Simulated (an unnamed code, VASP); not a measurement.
## One calculation of Sc4Al, two programs

```
Sc Al
1.0
    -3.53455   -3.53455    2.23650
    -3.53455    3.53455    2.23650
    -7.06910    0.00000   -4.47300
Sc Al
8 2
Direct
  0.00336 0.60508 0.80422
  0.50336 0.10508 0.30422
  0.50888 0.29198 0.90043
  0.00888 0.79198 0.40043
  0.99112 0.20802 0.59957
  0.49112 0.70802 0.09957
  0.49664 0.89492 0.69578
  0.99664 0.39492 0.19578
  0.00000 0.00000 0.00000
  0.50000 0.50000 0.50000
```

Alike in both runs: task single point; functional PBE; k mesh 4 × 4 × 4; occupations gaussian, width 0.2 eV; no spin polarisation.

|  | VASP | unnamed code |
| --- | --- | --- |
| version | VASP 6.6.1 | unnamed code |
| potentials or method | VASP PAW PBE potentials, release 64 (Sc_sv, Al) | scalar-relativistic, plane waves, PAW |
| plane-wave cutoff (eV) | 520 | 420 |
| valence electrons in the cell | 94 | 94 |

The unnamed code gave:

| Item | Value |
| --- | --- |
| gap on the k mesh at the Fermi level (eV) | none |
| pressure (GPa) | 0.1 |
| rms of the force components (eV/Å) | 0.009 |

**Question.** Which values does VASP return?

**Answer.** gap on the k mesh at the Fermi level (eV): none; pressure (GPa): 0.2; rms of the force components (eV/Å): 0.010.

Atom by atom the forces differ by 0.001 eV/Å (rms over components). A gap of «none» marks a metal or a gap that the smearing closes.

Cost of the runs:

|  | VASP | unnamed code |
| --- | --- | --- |
| wall time | not given | 34 s |
| run on | 1 core | 1 thread |
| processor | AMD EPYC 7R13 (Zen 3) | Intel Xeon Platinum 8259CL (Skylake/Cascade Lake) |
| launch command | `mpirun -np 1 vasp_std > vasp.out` | `dft run input.yaml --threads 1 --pin off --max-ram 3072MiB --backend cpu --events-out ev --progress --plain --runs-dir out` |

Each time is that of a single run on a shared host, so it is rough. A time includes anything else that the run computed. The unnamed code was a development build.
